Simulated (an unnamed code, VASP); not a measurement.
# TiAl3 in VASP and in the unnamed code

```
Ti Al
1.0
     3.88380    0.00000    0.00000
     0.00000    3.88380    0.00000
     0.00000    0.00000    8.70904
Ti Al
2 6
Direct
  0.00000 0.00000 0.00000
  0.50000 0.50000 0.50000
  0.50000 0.50000 0.00000
  0.00000 0.50000 0.25000
  0.50000 0.00000 0.25000
  0.00000 0.00000 0.50000
  0.50000 0.00000 0.75000
  0.00000 0.50000 0.75000
```

Change from the starting cell: equal strain along all axes, cell held, atoms relaxed: +1.0 %.

Alike in both runs: task single point; functional PBE; k mesh 10 × 10 × 4; occupations gaussian, width 0.1 eV; no spin polarisation.

```csv
,VASP,unnamed code
version,VASP 6.6.1,unnamed code
potentials or method,"VASP PAW PBE potentials, release 64 (Ti_sv, Al)","scalar-relativistic, plane waves, PAW"
plane-wave cutoff (eV),520,420
valence electrons in the cell,42,42
```

```csv
,VASP,unnamed code,unnamed code less VASP
gap on the k mesh at the Fermi level (eV),none,none,-
pressure (GPa),-3.0,-3.0,+0.02
"traceless stress, the component that is largest in VASP (GPa)",0.16,0.16,-0.002
```

A gap of «none» marks a metal or a gap that the smearing closes.

Time and hardware:

- unnamed code: 9.9 s of wall time on 1 thread of an Arm Neoverse V2, started by `dft run input.yaml --threads 1 --pin off --max-ram 2560MiB --backend cpu --events-out ev --progress --plain --runs-dir out`.

Each time is that of a single run on a shared host, so it is rough. A time includes anything else that the run computed. The unnamed code was a development build. These times show the scale of the cost.
